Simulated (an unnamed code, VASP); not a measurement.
GaP: VASP beside the unnamed code

```
CELL_PARAMETERS angstrom
0.00000 2.72581 2.72581
2.72581 0.00000 2.72581
2.72581 2.72581 0.00000
ATOMIC_POSITIONS crystal
Ga 0.00000 0.00000 0.00000
P 0.75000 0.75000 0.75000
```

Alike in both runs: functional r2SCAN; k mesh 9 × 9 × 9; no spin polarisation.

The unnamed code relaxed the structure, and its values are those at the end. VASP's run is a single point on that final structure, the one shown.

|  | VASP | unnamed code |
| --- | --- | --- |
| version | VASP 6.6.1 | unnamed code |
| potentials or method | VASP PAW PBE potentials, release 64 (Ga_d, P) | plane-wave PAW DFT |
| plane-wave cutoff (eV) | 550 | 500 |
| occupations | gaussian, width 0.01 eV | fixed |
| valence electrons in the cell | 18 | 18 |

VASP gave:

- pressure (GPa): -0.1

Question: Estimate the unnamed code's values.

Answer: Pressure (GPa): 0.0.

VASP's potentials were made for PBE, not for r2SCAN.

Run times:

|  | VASP | unnamed code |
| --- | --- | --- |
| wall time | not given | 1.7 s |
| run on | 1 core | 8 threads |
| processor | AMD EPYC 7R13 (Zen 3) | Intel Xeon Platinum 8259CL (Skylake/Cascade Lake) |
| launch command | `mpirun -np 1 vasp_std > vasp.out` | `dft run input.yaml --threads 8 --pin off --max-ram 18841MiB --backend cpu --events-out ev --progress --plain --runs-dir out` |

Each time is that of a single run on a host shared with other jobs, which can slow it. The unnamed code's time covers its whole relaxation, of 2 steps. The unnamed code was a development build. These times show the scale of the cost.
